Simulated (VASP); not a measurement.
Input of a VASP 6.6.1 run:

The input INCAR:

```
SYSTEM = InSb3
  ALGO = Normal
  EDIFF = 1E-6
  ENCUT = 500
  GGA = PS
  GGA_COMPAT = .FALSE.
  ISIF = 2
  ISMEAR = 0
  LASPH = .TRUE.
  LCHARG = .FALSE.
  LREAL = .FALSE.
  LWAVE = .FALSE.
  NBANDS = 22
  NELM = 120
  PREC = Accurate
  SIGMA = 0.1
```

KPOINTS

```
k-points
0
G
  4 4 4
  0 0 0
```

Contents of POSCAR:

```
InSb3
1.0
    4.8063670000      0.0000000000      0.0000000000
    0.0000000000      4.8063670000      0.0000000000
    0.0000000000      0.0000000000      4.8063670000
In Sb
1 3
Direct
    0.0000000000      0.0000000000      0.0000000000
    0.5000000000      0.0000000000      0.5000000000
    0.0000000000      0.5000000000      0.5000000000
    0.5000000000      0.5000000000      0.0000000000
```

Potentials or basis: VASP PAW PBE potentials, release 64 (In_d, Sb).

The run is started by

```console
$ cat potpaw_PBE.64/In_d/POTCAR potpaw_PBE.64/Sb/POTCAR > POTCAR
$ mpirun -np 1 vasp_std > vasp.out
```

**Question.** Estimate the pressure.

**Answer.** -2.4 GPa.

**Question.** Estimate the band gap on the k mesh.

**Answer.** Zero (bands 14 and 15 overlap by 4.58 eV).

Caveat: the PAW data sets were made with another functional, which shifts forces and pressure a little; spin-orbit coupling is left out, which moves the levels of the heavy elements.

The PBEsol single point behind this (4 atoms in its input) took 13 s on one MPI rank of Intel Xeon 8481C. The host was shared, so the time is rough.
